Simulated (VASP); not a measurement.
Here is a VASP 6.6.1 calculation.

File INCAR:

```
  ALGO = Fast
  EDIFF = 1E-7
  ENCUT = 520
  GGA = PS
  ISIF = 2
  ISMEAR = 0
  ISPIN = 2
  LASPH = True
  LCHARG = False
  LMAXMIX = 4
  LORBIT = 11
  LREAL = False
  LWAVE = False
  MAGMOM = 0.5 0.5
  NBANDS = 20
  NELM = 150
  PREC = Accurate
  SIGMA = 0.05
```

KPOINTS

```
k-points
0
Gamma
  1 1 13
```

Contents of POSCAR:

```
AgBr
1.0
    9.0000000000      0.0000000000      0.0000000000
    0.0000000000      9.3000000000      0.0000000000
    0.0000000000      0.0000000000      5.1078325593
Ag Br
1 1
Direct
    0.5000000000      0.5000000000      0.0000000000
    0.5000000000      0.5000000000      0.5000000000
```

Potentials or basis: VASP PAW PBE potentials, release 64 (Ag, Br).

Command:

```console
$ cat potpaw_PBE.64/Ag/POTCAR potpaw_PBE.64/Br/POTCAR > POTCAR
$ mpirun -np 1 vasp_std > vasp.out
```

(1) Estimate the band gap on the k mesh.

(2) What does it give for the net moment?

## Answers

(1) 2.30 eV (least direct gap 3.13 eV).

(2) 0.00 μB per cell.

Run time: the PBEsol single point behind this (2 atoms in its input) took 7.3 min of wall time on one MPI rank of Intel Xeon Platinum 8375C (Ice Lake). The host was shared, so the time is rough.
